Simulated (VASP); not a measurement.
# BAs in VASP: single point with PBE+D3(BJ)

Aim: the single point of BAs with PBE+D3(BJ).

Program: VASP 6.6.1. These are calculated values, not measurements. Logs are shortened: lines on timing, memory, paths and dates and some standing lists are left out, and cuts for length are marked.

### 1 The cell of the first run

The cell holds a slab with vacuum, 4 atoms: a = 3.375 Å, b = 3.375 Å, c = 17.500 Å, α = 90.00°, β = 90.00°, γ = 120.00°.

### 2 Single point, PBE+D3(BJ) (layers slid over each other)

Input file INCAR:

```
SYSTEM = BAs
ALGO     = Normal         ! electronic algorithm
DIPOL    = 0.5 0.5 0.359
EDIFF    = 1E-6           ! SCF threshold, eV
ENCUT    = 420            ! plane-wave cutoff, eV
GGA      = PE             ! functional
GGA_COMPAT= .FALSE.      
IDIPOL   = 3            
ISIF     = 2              ! what is computed and relaxed
ISMEAR   = 0              ! smearing method
IVDW     = 12             ! dispersion correction
LASPH    = .TRUE.         ! aspherical terms in the spheres
LCHARG   = .FALSE.        ! write CHGCAR
LDIPOL   = .TRUE.       
LREAL    = .FALSE.        ! projectors in reciprocal space
LWAVE    = .FALSE.        ! write WAVECAR
NBANDS   = 16             ! bands
NELM     = 120            ! most SCF steps
NELMDL   = -8           
PREC     = Accurate       ! precision mode
SIGMA    = 0.05           ! smearing width, eV
```

Input file KPOINTS:

```
k-points
0
G
  9 9 1
  0 0 0
```

Input file POSCAR:

```
BAs
1.0
    3.3752582386      0.0000000000      0.0000000000
   -1.6876291193      2.9230593790      0.0000000000
    0.0000000000      0.0000000000     17.5000000000
B As
2 2
Direct
    0.3333333333      0.6666666667      0.2571428571
    0.3333333333      0.8333333333      0.4617142857
    0.6666666667      0.3333333333      0.2571428571
    0.6666666667      0.5000000000      0.4617142857
```

Potentials or basis: VASP PAW PBE potentials, release 64 (B, As).

The run is started by

```bash
cat potpaw_PBE.64/B/POTCAR potpaw_PBE.64/As/POTCAR > POTCAR
mpirun -np 1 vasp_std > vasp.out
```

OUTCAR:

```text
SYSTEM = BAs
   EDIFF = 1E-6
   ENCUT = 420
   GGA = PE
   ISIF = 2
   ISMEAR = 0
   IVDW = 12
   LASPH = .TRUE.
   LREAL = .FALSE.
   NELM = 120
   NELMDL = -8
   PREC = Accurate
 IVDW          = 12

 ion  position               nearest neighbor table
   1  0.333  0.667  0.257-   3 1.95   3 1.95   3 1.95
   2  0.333  0.833  0.462-   4 1.95   4 1.95   4 1.95
   3  0.667  0.333  0.257-   1 1.95   1 1.95   1 1.95
   4  0.667  0.500  0.462-   2 1.95   2 1.95   2 1.95

  LATTYP: Found a hexagonal cell.
 ALAT       =     3.3752582386
 C/A-ratio  =     5.1847884704

  Lattice vectors:

 A1 = (   3.3752582386,   0.0000000000,   0.0000000000)
 A2 = (  -1.6876291193,   2.9230593790,   0.0000000000)
 A3 = (   0.0000000000,   0.0000000000,  17.5000000000)

Analysis of symmetry for initial positions (statically):
=====================================================================
 Subroutine PRICEL returns:
 Original cell was already a primitive cell.

 Routine SETGRP: Setting up the symmetry group for a
 hexagonal supercell.

 Subroutine GETGRP returns: Found  2 space group operations
 (whereof  1 operations were pure point group operations)
 out of a pool of 24 trial point group operations.

The static configuration has the point symmetry C_1 .
 The point group associated with its full space group is C_2 .

Analysis of symmetry for dynamics (positions and initial velocities):
=====================================================================
 Subroutine PRICEL returns:
 Original cell was already a primitive cell.

 Routine SETGRP: Setting up the symmetry group for a
 hexagonal supercell.

 Subroutine GETGRP returns: Found  2 space group operations
 (whereof  1 operations were pure point group operations)
 out of a pool of 24 trial point group operations.

The dynamic configuration has the point symmetry C_1 .
 The point group associated with its full space group is C_2 .

 Subroutine INISYM returns: Found  2 space group operations
 (whereof  1 operations are pure point group operations),
 and found     1 'primitive' translations

----------------------------------------------------------------------------------------

                                     Primitive cell

  volume of cell :     172.6564

  direct lattice vectors                    reciprocal lattice vectors
     3.375258239  0.000000000  0.000000000     0.296273627  0.171053658  0.000000000
    -1.687629119  2.923059379  0.000000000     0.000000000  0.342107316  0.000000000
     0.000000000  0.000000000 17.500000000     0.000000000  0.000000000  0.057142857

  length of vectors
     3.375258239  3.375258239 17.500000000     0.342107316  0.342107316  0.057142857

  position of ions in fractional coordinates (direct lattice)
     0.333333333  0.666666667  0.257142857
     0.333333333  0.833333333  0.461714286
     0.666666667  0.333333333  0.257142857
     0.666666667  0.500000000  0.461714286

  ion indices of the primitive-cell ions
   primitive index   ion index
                 1           1
                 2           2
                 3           3
                 4           4

----------------------------------------------------------------------------------------

 KPOINTS: k-points

Automatic generation of k-mesh.
 Grid dimensions read from file:
 generate k-points for:    9    9    1

 Generating k-lattice:

  Cartesian coordinates                     Fractional coordinates (reciprocal lattice)
     0.032919292  0.019005962  0.000000000     0.111111111  0.000000000  0.000000000
     0.000000000  0.038011924  0.000000000     0.000000000  0.111111111  0.000000000
     0.000000000  0.000000000  0.057142857     0.000000000  0.000000000  1.000000000

  Length of vectors
     0.038011924  0.038011924  0.057142857

  Shift w.r.t. Gamma in fractional coordinates (k-lattice)
     0.000000000  0.000000000  0.000000000

 Subroutine IBZKPT returns following result:
 ===========================================

 Found     25 irreducible k-points:

 Following reciprocal coordinates:
            Coordinates               Weight
  0.000000  0.000000  0.000000      1.000000
  0.111111 -0.000000  0.000000      2.000000
  0.000000  0.111111  0.000000      4.000000
  0.222222 -0.000000  0.000000      2.000000
  0.000000  0.222222  0.000000      4.000000
  0.333333  0.000000  0.000000      2.000000
[... 16 lines left out ...]
 -0.222222 -0.444444  0.000000      4.000000
  0.444444  0.333333  0.000000      4.000000
   k-points           NKPTS =     25   k-points in BZ     NKDIM =     25   number of bands    NBANDS=     16
   number of dos      NEDOS =    301   number of ions     NIONS =      4
   total plane-waves  NPLWV =  69120
   dimension x,y,z NGX =    24 NGY =   24 NGZ =  120
   dimension x,y,z NGXF=    48 NGYF=   48 NGZF=  240
   ions per type =               2   2
   NGX,Y,Z   is equivalent  to a cutoff of  11.82, 11.82, 11.40 a.u.
   NGXF,Y,Z  is equivalent  to a cutoff of  23.64, 23.64, 22.80 a.u.
 SYSTEM =  BAs
   PREC   = accura    normal or accurate (medium, high low for compatibility)
   ISTART =      0    job   : 0-new  1-cont  2-samecut
   ICHARG =      2    charge: 1-file 2-atom 10-const
   ISPIN  =      1    spin polarized calculation?
   LNONCOLLINEAR =      F non collinear calculations
   LSORBIT =      F    spin-orbit coupling
   LASPH  =      T    aspherical Exc in radial PAW
   ENCUT  =  420.0 eV  30.87 Ry    5.56 a.u.   5.64  5.64 29.24*2*pi/ulx,y,z
   NELM   =    120;   NELMIN=  2; NELMDL= -8     # of ELM steps
   EDIFF  = 0.1E-05   stopping-criterion for ELM
   LREAL  =      F    real-space projection
   EDIFFG = 0.1E-04   stopping-criterion for IOM
   NSW    =      0    number of steps for IOM
   IBRION =     -1    ionic relax: 0-MD 1-quasi-New 2-CG
   NFREE  =      0    steps in history (QN), initial steepest desc. (CG)
   ISIF   =      2    stress and relaxation
   ISYM   =      2    0-nonsym 1-usesym 2-fastsym
   POTIM  = 0.5000    time-step for ionic-motion
   TEBEG  =    0.0;   TEEND  =   0.0 temperature during run
   PSTRESS=    0.0 pullay stress
   NELECT =      16.0000    total number of electrons
   NUPDOWN=      -1.0000    fix difference up-down
   EMIN   =  10.00;   EMAX   =-10.00  energy-range for DOS
   EFERMI =   0.00;   METHOD = LEGACY
   ISMEAR =     0;   SIGMA  =   0.05  broadening in eV -4-tet -1-fermi 0-gaus
   EFERMI_NEDOS =   21; number of points for ismear=-14 and -15
   IALGO  =     38    algorithm
   IMIX   =      4    mixing-type and parameters
     AMIX     =   0.40;   BMIX     =  1.00
     AMIX_MAG =   1.60;   BMIX_MAG =  1.00
  volume/ion in A,a.u.               =      43.16       291.29
  Fermi-wavevector in a.u.,A,eV,Ry     =   0.740833  1.399972  7.467343  0.548834
  Thomas-Fermi vector in A             =   1.835330
   LORBIT       =      0    0 simple, 1 ext, 2 COOP (PROOUT), +10 PAW based schemes
   GGA     = PE    functional components
   LHFCALC =     F    Hartree Fock is set to
   AEXX    =    0.0000 exact exchange contribution
   IVDW    =    12    specifies the selected vdW correction
   LEPSILON=     F    determine dielectric tensor
   LRPA    =     F    only Hartree local field effects (RPA)
 non-spin polarized calculation
 Gauss-broadening in eV      SIGMA  =   0.05
  energy-cutoff  :      420.00
  volume of cell :      172.66
 maximum number of plane-waves:      3407
   NGX = 11   NGY = 11   NGZ = 59

 dipolmoment           0.000000      0.000000      0.000077 electrons x Angstroem

 number of electron      15.9999999 magnetization

 dipolmoment           0.000000      0.000000     -0.000001 electrons x Angstroem

 Free energy of the ion-electron system (eV)
  ---------------------------------------------------
  ext. energy  EPLUGINS =         0.00000000
  ---------------------------------------------------
  free energy    TOTEN  =       -21.14012916 eV

  energy without entropy =      -21.14012916  energy(sigma->0) =      -21.14012916

 E-fermi :  -1.1470     XC(G=0):  -4.3568

 val. band max:       -1.4207208758   @ k =   0.3333   0.3333   0.0000
 cond. band min:      -0.8346465616   @ k =   0.3333   0.3333   0.0000
 fundamental gap:      0.5860743142
 Fermi energy:        -1.1470215053

 k-point     1 :       0.0000    0.0000    0.0000
  band No.  band energies     occupation
      1     -15.5777      2.00000
      2     -15.3108      2.00000
      3      -6.2792      2.00000
      4      -4.7451      2.00000
      5      -3.1363      2.00000
      6      -3.1185      2.00000
[... 8 lines left out ...]
     15       3.3104      0.00000
     16       3.3486      0.00000

 k-point     2 :       0.1111   -0.0000    0.0000
  band No.  band energies     occupation
      1     -15.4052      2.00000
      2     -15.1399      2.00000
      3      -6.0837      2.00000
      4      -4.5552      2.00000
      5      -4.2114      2.00000
      6      -4.0793      2.00000
[... 8 lines left out ...]
     15       4.0026      0.00000
     16       4.0359      0.00000

 k-point     3 :       0.0000    0.1111    0.0000
  band No.  band energies     occupation
      1     -15.4050      2.00000
      2     -15.1400      2.00000
      3      -6.0833      2.00000
      4      -4.5566      2.00000
      5      -4.2103      2.00000
      6      -4.0778      2.00000
[... 8 lines left out ...]
     15       3.9524      0.00000
     16       4.0474      0.00000
[... 362 lines left out ...]
 k-point    23 :      -0.2222   -0.4444    0.0000
  band No.  band energies     occupation
      1     -12.9374      2.00000
      2     -12.7254      2.00000
      3      -9.4817      2.00000
      4      -9.2712      2.00000
      5      -7.0566      2.00000
      6      -6.8788      2.00000
[... 8 lines left out ...]
     15       6.0496      0.00000
     16       6.7932      0.00000

 k-point    24 :       0.4444    0.3333    0.0000
  band No.  band energies     occupation
      1     -12.9400      2.00000
      2     -12.7225      2.00000
      3      -9.4792      2.00000
      4      -9.2751      2.00000
      5      -7.0520      2.00000
      6      -6.8822      2.00000
[... 8 lines left out ...]
     15       6.0248      0.00000
     16       6.8179      0.00000

 [... further k-points ...]

------------------------ aborting loop because EDIFF is reached ----------------------------------------

 vacuum level on the upper side and lower side of the slab       (xc-potential included)        -0.144        -0.144

 Edisp (eV)   -0.75613

 E8    (eV) :    -0.3109

  FORCE on cell =-STRESS in cart. coord.  units (eV):
  Direction    XX          YY          ZZ          XY          YZ          ZX
  --------------------------------------------------------------------------------------
  -------------------------------------------------------------------------------------
  Total      -0.04103    -0.01875     0.90329    -0.01929     0.33706    -0.19460
  in kB      -0.38073    -0.17403     8.38219    -0.17901     3.12777    -1.80582
  external pressure =        2.61 kB  Pullay stress =        0.00 kB

 VOLUME and BASIS-vectors are now :
 -----------------------------------------------------------------------------
  energy-cutoff  :      420.00
  volume of cell :      172.66
      direct lattice vectors                 reciprocal lattice vectors
     3.375258239  0.000000000  0.000000000     0.296273627  0.171053658  0.000000000
    -1.687629119  2.923059379  0.000000000     0.000000000  0.342107316  0.000000000
     0.000000000  0.000000000 17.500000000     0.000000000  0.000000000  0.057142857

 POSITION                                       TOTAL-FORCE (eV/Angst)
 -----------------------------------------------------------------------------------
     -0.00000      1.94871      4.50000        -0.021630      0.061962     -0.110258
     -0.28127      2.43588      8.08000         0.042845     -0.049713      0.110258
      1.68763      0.97435      4.50000         0.075987     -0.156110     -0.148126
      1.40636      1.46153      8.08000        -0.097202      0.143861      0.148126
 -----------------------------------------------------------------------------------
    total drift:                                0.000005      0.000002     -0.000030

  FREE ENERGIE OF THE ION-ELECTRON SYSTEM (eV)
  ---------------------------------------------------
  free  energy   TOTEN  =       -21.8962558343 eV

  energy  without entropy=      -21.8962558343  energy(sigma->0) =      -21.89625583

 vacuum level on the upper side and lower side of the slab         3.306         3.306
```

Wall time 96 s (1 thread of Intel Xeon 8481C, shared host); peak memory 0.26 GiB.

What came out:

* Free energy: -21.8963 eV
* Largest force: 0.228 eV/Å
* Band gap on the k mesh: 0.59 eV
* Dispersion energy per atom: -0.189 eV

Forces in eV/Å, atoms in the order of the input:
```
B   -0.022  0.062 -0.110
B    0.043 -0.050  0.110
As   0.076 -0.156 -0.148
As  -0.097  0.144  0.148
```

Levels at points of the mesh, in eV from the valence-band top:
```tsv
k point	band 5	band 6	band 7	band 8	band 9	band 10	band 11	band 12
(0.00, 0.00, 0.00)	-1.72	-1.70	-1.64	-1.63	3.46	3.72	3.81	4.34
```

Caveat: the cell differs from its parent crystal (layers slid over each other); semilocal functionals underestimate gaps, and a narrow one can read as zero.
